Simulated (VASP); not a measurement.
# GaN (P6_3mc) in VASP: single point with r2SCAN

Aim: the single point of GaN with r2SCAN.

Program: VASP 6.6.1. These are calculated values, not measurements. Logs are shortened: lines on timing, memory, paths and dates and some standing lists are left out, and cuts for length are marked.

**1. The cell of the first run**

The structure is hexagonal, space group P6_3mc (No. 186). The conventional cell has a = 3.189 Å, b = 3.189 Å, c = 5.185 Å, α = 90.00°, β = 90.00°, γ = 120.00°. Within 2.6 Å of Ga (site symmetry 3m) lie 4 N at 1.95 Å. Within 2.6 Å of N (site symmetry 3m) lie 4 Ga at 1.95 Å.

**2. Single point, r2SCAN**

File POSCAR:

```
GaN
1.0
    3.1890000000      0.0000000000      0.0000000000
   -1.5945000000      2.7617550127      0.0000000000
    0.0000000000      0.0000000000      5.1850000000
Ga N
2 2
Direct
    0.3333333333      0.6666666667      0.0000000000
    0.6666666667      0.3333333333      0.5000000000
    0.3333333333      0.6666666667      0.3770000000
    0.6666666667      0.3333333333      0.8770000000
```

File INCAR.step1:

```
SYSTEM = GaN
PREC = Accurate ; ENCUT = 660
ISMEAR = 0 ; SIGMA = 0.01
LREAL = .False. ; LASPH = .True.
NELM = 120 ; NBANDS = 26
GGA = PE ; ALGO = Normal
EDIFF = 1E-5 ; LWAVE = .True.
LCHARG = .False. ; GGA_COMPAT = .False.
```

File INCAR.step2:

```
SYSTEM = GaN
PREC = Accurate ; ENCUT = 660
EDIFF = 1E-6 ; ISMEAR = 0
SIGMA = 0.01 ; LREAL = .False.
LASPH = .True. ; NELM = 120
ALGO = Normal ; ISIF = 2
LWAVE = .False. ; LCHARG = .True.
METAGGA = R2SCAN ; LMIXTAU = .True.
LELF = .True. ; LVHAR = .True.
NBANDS = 26 ; ISTART = 1
GGA_COMPAT = .False.
```

File KPOINTS:

```
Automatic mesh
0
Gamma
  10 10 6
  0 0 0
```

Potentials or basis: VASP PAW PBE potentials, release 64 (Ga_d, N).

The run is started by

```
$ cat potpaw_PBE.64/Ga_d/POTCAR potpaw_PBE.64/N/POTCAR > POTCAR
$ cp INCAR.step1 INCAR
$ mpirun -np 1 vasp_std > vasp.out
$ cp INCAR.step2 INCAR
$ mpirun -np 1 vasp_std > vasp.out
```

OUTCAR:

```text
SYSTEM = GaN
   PREC = Accurate
   ENCUT = 660
   EDIFF = 1E-6
   ISMEAR = 0
   LREAL = .False.
   LASPH = .True.
   NELM = 120
   ISIF = 2
   METAGGA = R2SCAN
   ISTART = 1

 ion  position               nearest neighbor table
   1  0.333  0.667  0.000-   4 1.95   4 1.95   4 1.95   3 1.95
   2  0.667  0.333  0.500-   3 1.95   3 1.95   3 1.95   4 1.95
   3  0.333  0.667  0.377-   2 1.95   2 1.95   2 1.95   1 1.95
   4  0.667  0.333  0.877-   1 1.95   1 1.95   1 1.95   2 1.95

  LATTYP: Found a hexagonal cell.
 ALAT       =     3.1890000000
 C/A-ratio  =     1.6259015365

  Lattice vectors:

 A1 = (   3.1890000000,   0.0000000000,   0.0000000000)
 A2 = (  -1.5945000000,   2.7617550127,   0.0000000000)
 A3 = (   0.0000000000,   0.0000000000,   5.1850000000)

Analysis of symmetry for initial positions (statically):
=====================================================================
 Subroutine PRICEL returns:
 Original cell was already a primitive cell.

 Routine SETGRP: Setting up the symmetry group for a
 hexagonal supercell.

 Subroutine GETGRP returns: Found 12 space group operations
 (whereof  6 operations were pure point group operations)
 out of a pool of 24 trial point group operations.

The static configuration has the point symmetry C_3v.
 The point group associated with its full space group is C_6v.

Analysis of symmetry for dynamics (positions and initial velocities):
=====================================================================
 Subroutine PRICEL returns:
 Original cell was already a primitive cell.

 Routine SETGRP: Setting up the symmetry group for a
 hexagonal supercell.

 Subroutine GETGRP returns: Found 12 space group operations
 (whereof  6 operations were pure point group operations)
 out of a pool of 24 trial point group operations.

The dynamic configuration has the point symmetry C_3v.
 The point group associated with its full space group is C_6v.

 Subroutine INISYM returns: Found 12 space group operations
 (whereof  6 operations are pure point group operations),
 and found     1 'primitive' translations

----------------------------------------------------------------------------------------

                                     Primitive cell

  volume of cell :      45.6655

  direct lattice vectors                    reciprocal lattice vectors
     3.189000000  0.000000000  0.000000000     0.313577924  0.181044299  0.000000000
    -1.594500000  2.761755013  0.000000000     0.000000000  0.362088598  0.000000000
     0.000000000  0.000000000  5.185000000     0.000000000  0.000000000  0.192864031

[... 83 lines left out ...]
   LSORBIT =      F    spin-orbit coupling
   LASPH  =      T    aspherical Exc in radial PAW
   ENCUT  =  660.0 eV  48.51 Ry    6.96 a.u.   6.68  6.68 10.86*2*pi/ulx,y,z
   NELM   =    120;   NELMIN=  2; NELMDL=  0     # of ELM steps
   EDIFF  = 0.1E-05   stopping-criterion for ELM
   LREAL  =      F    real-space projection
[... 7 lines left out ...]
   TEBEG  =    0.0;   TEEND  =   0.0 temperature during run
   PSTRESS=    0.0 pullay stress
   NELECT =      36.0000    total number of electrons
   NUPDOWN=      -1.0000    fix difference up-down
   EMIN   =  10.00;   EMAX   =-10.00  energy-range for DOS
   EFERMI =   0.00;   METHOD = LEGACY
   ISMEAR =     0;   SIGMA  =   0.01  broadening in eV -4-tet -1-fermi 0-gaus
   EFERMI_NEDOS =   21; number of points for ismear=-14 and -15
   IALGO  =     38    algorithm
   IMIX   =      4    mixing-type and parameters
     AMIX     =   0.40;   BMIX     =  1.00
     AMIX_MAG =   1.60;   BMIX_MAG =  1.00
  volume/ion in A,a.u.               =      11.42        77.04
  Fermi-wavevector in a.u.,A,eV,Ry     =   1.512329  2.857887 31.118402  2.287138
  Thomas-Fermi vector in A             =   2.622267
   LORBIT       =      0    0 simple, 1 ext, 2 COOP (PROOUT), +10 PAW based schemes
   METAGGA = R2SCAN    functional components
   LHFCALC =     F    Hartree Fock is set to
   AEXX    =    0.0000 exact exchange contribution
   IVDW    =     0    specifies the selected vdW correction
   LEPSILON=     F    determine dielectric tensor
   LRPA    =     F    only Hartree local field effects (RPA)
 non-spin polarized calculation
 Gauss-broadening in eV      SIGMA  =   0.01
  energy-cutoff  :      660.00
  volume of cell :       45.67
 maximum number of plane-waves:      1777
 NGX is ok and might be reduce to    28

 number of electron      36.0000004 magnetization

 Free energy of the ion-electron system (eV)
  ---------------------------------------------------
  ext. energy  EPLUGINS =         0.00000000
  ---------------------------------------------------
  free energy    TOTEN  =       -43.82291927 eV

  energy without entropy =      -43.82291927  energy(sigma->0) =      -43.82291927

 E-fermi :   5.1780     XC(G=0): -12.6401

 val. band max:        5.0554532183   @ k =   0.0000   0.0000   0.0000
 cond. band min:       7.3769712625   @ k =   0.0000   0.0000   0.0000
 fundamental gap:      2.3215180442
 Fermi energy:         5.1779542176

 k-point     1 :       0.0000    0.0000    0.0000
  band No.  band energies     occupation
      1     -11.7203      2.00000
      2     -10.7251      2.00000
      3      -8.7687      2.00000
      4      -8.7534      2.00000
      5      -8.7534      2.00000
      6      -8.6856      2.00000
[... 685 lines left out ...]
     25      17.8221      0.00000
     26      19.2941      0.00000

 [... further k-points ...]

------------------------ aborting loop because EDIFF is reached ----------------------------------------

  FORCE on cell =-STRESS in cart. coord.  units (eV):
  Direction    XX          YY          ZZ          XY          YZ          ZX
  --------------------------------------------------------------------------------------
  -------------------------------------------------------------------------------------
  Total        0.0273708      0.0273708      0.1778040      0.0000000      0.0000000      0.0000000
  in kB        0.9603062      0.9603062      6.2382629      0.0000000      0.0000000      0.0000000
  external PRESSURE =       2.7196251 kB  Pullay stress =       0.0000000 kB

 VOLUME and BASIS-vectors are now :
 -----------------------------------------------------------------------------
  energy-cutoff  :      660.00
  volume of cell :       45.67
      direct lattice vectors                 reciprocal lattice vectors
     3.189000000  0.000000000  0.000000000     0.313577924  0.181044299  0.000000000
    -1.594500000  2.761755013  0.000000000     0.000000000  0.362088598  0.000000000
     0.000000000  0.000000000  5.185000000     0.000000000  0.000000000  0.192864031

 POSITION                                       TOTAL-FORCE (eV/Angst)
 -----------------------------------------------------------------------------------
     -0.00000      1.84117      0.00000         0.000000     -0.000000      0.002764
      1.59450      0.92059      2.59250        -0.000000      0.000000      0.002764
     -0.00000      1.84117      1.95475         0.000000      0.000000     -0.002764
      1.59450      0.92059      4.54725         0.000000     -0.000000     -0.002764
 -----------------------------------------------------------------------------------
    total drift:                                0.000001      0.000001      0.018582

  FREE ENERGIE OF THE ION-ELECTRON SYSTEM (eV)
  ---------------------------------------------------
  free  energy   TOTEN  =       -43.8229192677 eV

  energy  without entropy=      -43.8229192677  energy(sigma->0) =      -43.82291927
```

Run time: 6.2 min. Hardware: 1 thread of AMD EPYC (Zen 3), shared host; peak memory 0.22 GiB.

What came out:

| Property | Result |
| --- | --- |
| Free energy | -43.8229 eV |
| Pressure | 0.3 GPa |
| Band gap on the k mesh | 2.32 eV |

Forces in eV/Å, atoms in the order of the input:
```
Ga   0.000  0.000  0.003
Ga   0.000  0.000  0.003
N    0.000  0.000 -0.003
N    0.000  0.000 -0.003
```

Stress tensor (GPa, compression positive):
```
0.10 0.00 0.00
0.00 0.10 0.00
0.00 0.00 0.62
```

Caveat: the PAW data sets were made with another functional, which shifts forces and pressure a little.
